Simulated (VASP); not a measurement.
# NdBi2S3 (P4/mmm) in VASP: relaxation of cell and atoms with PBE

Aim: the relaxation of cell and atoms of NdBi2S3 with PBE.

Everything below comes from runs of VASP 6.6.1. Logs are shortened: lines on timing, memory, paths and dates and some standing lists are left out, and cuts for length are marked.

### Step 1. The cell of the first run

It takes space group P4/mmm (No. 123, tetragonal). Conventional cell: a = 3.634 Å, b = 3.634 Å, c = 10.758 Å, α = 90.00°, β = 90.00°, γ = 90.00°. Within 3.9 Å of Nd (site symmetry 4/mmm) lie 8 S at 3.00 Å and 4 Nd at 3.63 Å and 2 Bi at 3.76 Å. Within 4.0 Å of Bi (site symmetry 4mm) lie 8 S at 3.04 to 3.39 Å and 5 Bi at 3.24 to 3.63 Å and 1 Nd at 3.76 Å. S (site symmetry 4mm) has 4 Nd at 3.00 Å and 6 S at 3.09 to 3.83 Å and 4 Bi at 3.39 Å within 3.9 Å. S (site symmetry 4/mmm) has 8 Bi at 3.04 Å and 6 S at 3.63 to 3.83 Å within 4.0 Å.

The cell was generated, and may not be a known phase.

### Step 2. Relaxation of cell and atoms, PBE

Input file INCAR:

```
SYSTEM = NdBi2S3
PREC     = Accurate       ! precision mode
ENCUT    = 500            ! plane-wave cutoff, eV
EDIFF    = 1E-7           ! SCF threshold, eV
ISMEAR   = 0              ! smearing method
SIGMA    = 0.1            ! smearing width, eV
LREAL    = .False.        ! projectors in reciprocal space
LASPH    = .True.         ! aspherical terms in the spheres
NELM     = 200            ! most SCF steps
ALGO     = Normal         ! electronic algorithm
ISIF     = 3              ! what is computed and relaxed
LWAVE    = .False.        ! write WAVECAR
LCHARG   = .False.        ! write CHGCAR
GGA      = PE             ! functional
IBRION   = 2              ! ionic algorithm
NSW      = 100            ! ionic steps
EDIFFG   = -0.01          ! ionic threshold
GGA_COMPAT= .False.      
NELMIN   = 4            
LMAXMIX  = 6              ! l up to which the mixer works
```

Input file KPOINTS:

```
regular mesh
0
Gamma
  8 8 4
  0 0 0
```

Input file POSCAR:

```
NdBi2S3
1.0
    3.6335081696      0.0000000000      0.0000000000
    0.0000000000      3.6335081696      0.0000000000
    0.0000000000      0.0000000000     10.7580360766
Nd Bi S
1 2 3
Direct
    0.0000000000      0.0000000000      0.0000000000
    0.0000000000      0.0000000000      0.3495370474
    0.0000000000      0.0000000000      0.6504629526
    0.5000000000      0.5000000000      0.1437660445
    0.5000000000      0.5000000000      0.5000000000
    0.5000000000      0.5000000000      0.8562339555
```

Potentials or basis: VASP PAW PBE potentials, release 64 (Nd_3, Bi_d, S), 4f in core.

On the command line:

```sh
$ cat potpaw_PBE.64/Nd_3/POTCAR potpaw_PBE.64/Bi_d/POTCAR potpaw_PBE.64/S/POTCAR > POTCAR
$ mpirun -np 1 vasp_std > vasp.out
```

OUTCAR:

```text
SYSTEM = NdBi2S3
   PREC = Accurate
   ENCUT = 500
   EDIFF = 1E-7
   ISMEAR = 0
   LREAL = .False.
   LASPH = .True.
   NELM = 200
   ISIF = 3
   GGA = PE
   IBRION = 2
   NSW = 100
   EDIFFG = -0.01
   NELMIN = 4

 ion  position               nearest neighbor table
   1  0.000  0.000  0.000-   4 3.00   6 3.00   4 3.00   6 3.00   4 3.00   6 3.00   4 3.00   6 3.00
                             2 3.76   3 3.76
   2  0.000  0.000  0.350-   5 3.04   5 3.04   5 3.04   5 3.04   3 3.24   1 3.76
   3  0.000  0.000  0.650-   5 3.04   5 3.04   5 3.04   5 3.04   2 3.24   1 3.76
   4  0.500  0.500  0.144-   1 3.00   1 3.00   1 3.00   1 3.00
   5  0.500  0.500  0.500-   2 3.04   3 3.04   2 3.04   3 3.04   2 3.04   3 3.04   2 3.04   3 3.04

   6  0.500  0.500  0.856-   1 3.00   1 3.00   1 3.00   1 3.00

  LATTYP: Found a simple tetragonal cell.
 ALAT       =     3.6335081696
 C/A-ratio  =     2.9607848873

  Lattice vectors:

 A1 = (   3.6335081696,   0.0000000000,   0.0000000000)
 A2 = (   0.0000000000,   3.6335081696,   0.0000000000)
 A3 = (   0.0000000000,   0.0000000000,  10.7580360766)

Analysis of symmetry for initial positions (statically):
=====================================================================
 Subroutine PRICEL returns:
 Original cell was already a primitive cell.

 Routine SETGRP: Setting up the symmetry group for a
 simple tetragonal supercell.

 Subroutine GETGRP returns: Found 16 space group operations
 (whereof 16 operations were pure point group operations)
 out of a pool of 16 trial point group operations.

The static configuration has the point symmetry D_4h.

Analysis of symmetry for dynamics (positions and initial velocities):
=====================================================================
 Subroutine PRICEL returns:
 Original cell was already a primitive cell.

 Routine SETGRP: Setting up the symmetry group for a
 simple tetragonal supercell.

 Subroutine GETGRP returns: Found 16 space group operations
 (whereof 16 operations were pure point group operations)
 out of a pool of 16 trial point group operations.

The dynamic configuration has the point symmetry D_4h.

 Subroutine INISYM returns: Found 16 space group operations
 (whereof 16 operations are pure point group operations),
 and found     1 'primitive' translations

----------------------------------------------------------------------------------------

                                     Primitive cell

  volume of cell :     142.0317

  direct lattice vectors                    reciprocal lattice vectors
     3.633508170  0.000000000  0.000000000     0.275216114  0.000000000  0.000000000
     0.000000000  3.633508170  0.000000000     0.000000000  0.275216114  0.000000000
     0.000000000  0.000000000 10.758036077     0.000000000  0.000000000  0.092953769

  length of vectors
     3.633508170  3.633508170 10.758036077     0.275216114  0.275216114  0.092953769

  position of ions in fractional coordinates (direct lattice)
     0.000000000  0.000000000  0.000000000
     0.000000000  0.000000000  0.349537047
     0.000000000  0.000000000  0.650462953
     0.500000000  0.500000000  0.143766044
     0.500000000  0.500000000  0.500000000
     0.500000000  0.500000000  0.856233956

  ion indices of the primitive-cell ions
   primitive index   ion index
                 1           1
                 2           2
                 3           3
                 4           4
                 5           5
                 6           6

----------------------------------------------------------------------------------------

 KPOINTS: regular mesh

Automatic generation of k-mesh.
 Grid dimensions read from file:
 generate k-points for:    8    8    4

 Generating k-lattice:

  Cartesian coordinates                     Fractional coordinates (reciprocal lattice)
     0.034402014  0.000000000  0.000000000     0.125000000  0.000000000  0.000000000
     0.000000000  0.034402014  0.000000000     0.000000000  0.125000000  0.000000000
     0.000000000  0.000000000  0.023238442     0.000000000  0.000000000  0.250000000

  Length of vectors
     0.034402014  0.034402014  0.023238442

  Shift w.r.t. Gamma in fractional coordinates (k-lattice)
     0.000000000  0.000000000  0.000000000

 Subroutine IBZKPT returns following result:
 ===========================================

 Found     45 irreducible k-points:

 Following reciprocal coordinates:
            Coordinates               Weight
  0.000000  0.000000  0.000000      1.000000
  0.125000  0.000000  0.000000      4.000000
  0.250000  0.000000  0.000000      4.000000
  0.375000  0.000000  0.000000      4.000000
  0.500000  0.000000  0.000000      2.000000
  0.125000  0.125000  0.000000      4.000000
[... 16 lines left out ...]
  0.375000  0.125000  0.250000     16.000000
  0.500000  0.125000  0.250000      8.000000
 [... further k-points ...]
   k-points           NKPTS =     45   k-points in BZ     NKDIM =     45   number of bands    NBANDS=     35
   number of dos      NEDOS =    301   number of ions     NIONS =      6
   total plane-waves  NPLWV =  62720
   dimension x,y,z NGX =    28 NGY =   28 NGZ =   80
   dimension x,y,z NGXF=    56 NGYF=   56 NGZF=  160
   ions per type =               1   2   3
   NGX,Y,Z   is equivalent  to a cutoff of  12.81, 12.81, 12.36 a.u.
   NGXF,Y,Z  is equivalent  to a cutoff of  25.62, 25.62, 24.73 a.u.
 SYSTEM =  NdBi2S3
   PREC   = accura    normal or accurate (medium, high low for compatibility)
   ISTART =      0    job   : 0-new  1-cont  2-samecut
   ICHARG =      2    charge: 1-file 2-atom 10-const
   ISPIN  =      1    spin polarized calculation?
   LNONCOLLINEAR =      F non collinear calculations
   LSORBIT =      F    spin-orbit coupling
   LASPH  =      T    aspherical Exc in radial PAW
   ENCUT  =  500.0 eV  36.75 Ry    6.06 a.u.   6.62  6.62 19.61*2*pi/ulx,y,z
   NELM   =    200;   NELMIN=  4; NELMDL= -5     # of ELM steps
   EDIFF  = 0.1E-06   stopping-criterion for ELM
   LREAL  =      F    real-space projection
   EDIFFG = -.1E-01   stopping-criterion for IOM
   NSW    =    100    number of steps for IOM
   IBRION =      2    ionic relax: 0-MD 1-quasi-New 2-CG
   NFREE  =      1    steps in history (QN), initial steepest desc. (CG)
   ISIF   =      3    stress and relaxation
   ISYM   =      2    0-nonsym 1-usesym 2-fastsym
   POTIM  = 0.5000    time-step for ionic-motion
   TEBEG  =    0.0;   TEEND  =   0.0 temperature during run
   PSTRESS=    0.0 pullay stress
   NELECT =      59.0000    total number of electrons
   NUPDOWN=      -1.0000    fix difference up-down
   EMIN   =  10.00;   EMAX   =-10.00  energy-range for DOS
   EFERMI =   0.00;   METHOD = LEGACY
   ISMEAR =     0;   SIGMA  =   0.10  broadening in eV -4-tet -1-fermi 0-gaus
   EFERMI_NEDOS =   21; number of points for ismear=-14 and -15
   IALGO  =     38    algorithm
   IMIX   =      4    mixing-type and parameters
     AMIX     =   0.40;   BMIX     =  1.00
     AMIX_MAG =   1.60;   BMIX_MAG =  1.00
  volume/ion in A,a.u.               =      23.67       159.75
  Fermi-wavevector in a.u.,A,eV,Ry     =   1.221510  2.308319 20.301076  1.492087
  Thomas-Fermi vector in A             =   2.356690
   LORBIT       =      0    0 simple, 1 ext, 2 COOP (PROOUT), +10 PAW based schemes
   GGA     = PE    functional components
   LHFCALC =     F    Hartree Fock is set to
   AEXX    =    0.0000 exact exchange contribution
   IVDW    =     0    specifies the selected vdW correction
   LEPSILON=     F    determine dielectric tensor
   LRPA    =     F    only Hartree local field effects (RPA)
 conjugate gradient relaxation of ions
 non-spin polarized calculation
 Gauss-broadening in eV      SIGMA  =   0.10
  energy-cutoff  :      500.00
  volume of cell :      142.03
 maximum number of plane-waves:      3639
 NGX is ok and might be reduce to    28
   NGX = 13   NGY = 13   NGZ = 39

--------------------------------------- Ionic step        1  -------------------------------------------

 number of electron      58.9999996 magnetization

 Free energy of the ion-electron system (eV)
  ---------------------------------------------------
  ext. energy  EPLUGINS =         0.00000000
  ---------------------------------------------------
  free energy    TOTEN  =       -28.74525790 eV

  energy without entropy =      -28.72855405  energy(sigma->0) =      -28.73690598

------------------------ aborting loop because EDIFF is reached ----------------------------------------

  FORCE on cell =-STRESS in cart. coord.  units (eV):
  Direction    XX          YY          ZZ          XY          YZ          ZX
  --------------------------------------------------------------------------------------
  -------------------------------------------------------------------------------------
  Total       -0.1177800     -0.1177800     -0.3671187      0.0000000      0.0000000      0.0000000
  in kB       -1.3286084     -1.3286084     -4.1412534      0.0000000      0.0000000      0.0000000
  external PRESSURE =      -2.2661567 kB  Pullay stress =       0.0000000 kB
[... 265 lines left out ...]
  energy  without entropy=      -28.7338434756  energy(sigma->0) =      -28.74114674

--------------------------------------- Ionic step        8  -------------------------------------------

 number of electron      58.9999992 magnetization

 Free energy of the ion-electron system (eV)
  ---------------------------------------------------
  ext. energy  EPLUGINS =         0.00000000
  ---------------------------------------------------
  free energy    TOTEN  =       -28.74847998 eV

  energy without entropy =      -28.73381758  energy(sigma->0) =      -28.74114878

 E-fermi :   6.9135     XC(G=0): -10.4301

 val. band max:        6.8647577151   @ k =   0.5000   0.0000   0.2500
 cond. band min:       6.9267684312   @ k =   0.1250   0.0000   0.5000
 fundamental gap:      0.0620107161
 Fermi energy:         6.9134682585

 k-point     1 :       0.0000    0.0000    0.0000
  band No.  band energies     occupation
      1     -31.1852      2.00000
      2     -16.6145      2.00000
      3     -16.6103      2.00000
      4     -16.6021      2.00000
      5     -16.5100      2.00000
      6     -16.5100      2.00000
[... 901 lines left out ...]
     34       9.0821      0.00000
     35      10.1234      0.00000

 [... further k-points ...]
[... 5 lines left out ...]
  --------------------------------------------------------------------------------------
  -------------------------------------------------------------------------------------
  Total        0.0193038      0.0193038     -0.0009027      0.0000000      0.0000000      0.0000000
  in kB        0.2180632      0.2180632     -0.0101975      0.0000000      0.0000000      0.0000000
  external PRESSURE =       0.1419763 kB  Pullay stress =       0.0000000 kB
[... 21 lines left out ...]
  FREE ENERGIE OF THE ION-ELECTRON SYSTEM (eV)
  ---------------------------------------------------
  free  energy   TOTEN  =       -28.7484799803 eV

  energy  without entropy=      -28.7338175767  energy(sigma->0) =      -28.74114878

 reached required accuracy - stopping structural energy minimisation
```

Wall time 7.8 min (1 thread of Intel Xeon 6975P-C (Granite Rapids), shared host); peak memory 0.38 GiB.

What came out:

```yaml
Free_energy: -28.7485 eV
Relaxed_volume: 23.64 Å³/atom
Relaxed_cell: a = 3.637 Å, b = 3.637 Å, c = 10.723 Å, α = 90.00°, β = 90.00°, γ = 90.00°
Space_group_after_relaxing_to_0.1_Å: P4/mmm (No. 123)
Energy_gained_by_relaxing: 0.5 meV/atom
Ionic_steps: 8
Pressure_after_relaxing: 0.0 GPa
Largest_force_after_relaxing: 0.007 eV/Å
Band_gap_on_the_k_mesh: zero (an odd number of electrons rules out a gap without spin polarisation)
```

Forces in eV/Å, atoms in the order of the input:
```
Nd   0.000  0.000  0.000
Bi   0.000  0.000  0.007
Bi   0.000  0.000 -0.007
S    0.000  0.000 -0.003
S    0.000  0.000  0.000
S    0.000  0.000  0.003
```

The path:
| step | energy change (eV) | largest force (eV/Å) | pressure (GPa) | volume (Å³) |
| --- | --- | --- | --- | --- |
| 1 | 0.0000 | 0.1204 | -0.23 | 142.03 |
| 2 | -0.0017 | 0.0609 | 0.16 | 141.34 |
| 3 | -0.0017 | 0.0541 | 0.23 | 141.22 |
| 4 | -0.0029 | 0.0243 | 0.11 | 141.53 |
| 5 | -0.0031 | 0.0076 | 0.05 | 141.71 |
| 6 | -0.0032 | 0.0141 | -0.02 | 141.86 |
| 7 | -0.0032 | 0.0151 | -0.03 | 141.89 |
| 8 | -0.0032 | 0.0068 | 0.01 | 141.83 |

Final structure:
```
Nd Bi S
1.0
     3.63682    0.00000    0.00000
     0.00000    3.63682    0.00000
     0.00000    0.00000   10.72327
Nd Bi S
1 2 3
Direct
  0.00000 0.00000 0.00000
  0.00000 0.00000 0.35117
  0.00000 0.00000 0.64883
  0.50000 0.50000 0.14455
  0.50000 0.50000 0.50000
  0.50000 0.50000 0.85545
```

Caveat: spin-orbit coupling is left out, which moves the levels of the heavy elements; the 4f electrons are frozen in the core, so they carry no moment and show no levels; an odd number of electrons without spin polarisation forces a metal; a magnetic or distorted state may lie lower; the run has no spin polarisation. With open d or f shells a metallic result of PBE can be an artefact of self-interaction; +U or a hybrid may open a gap.

The gap in the log of VASP goes by the Fermi energy; the results here count the filled bands.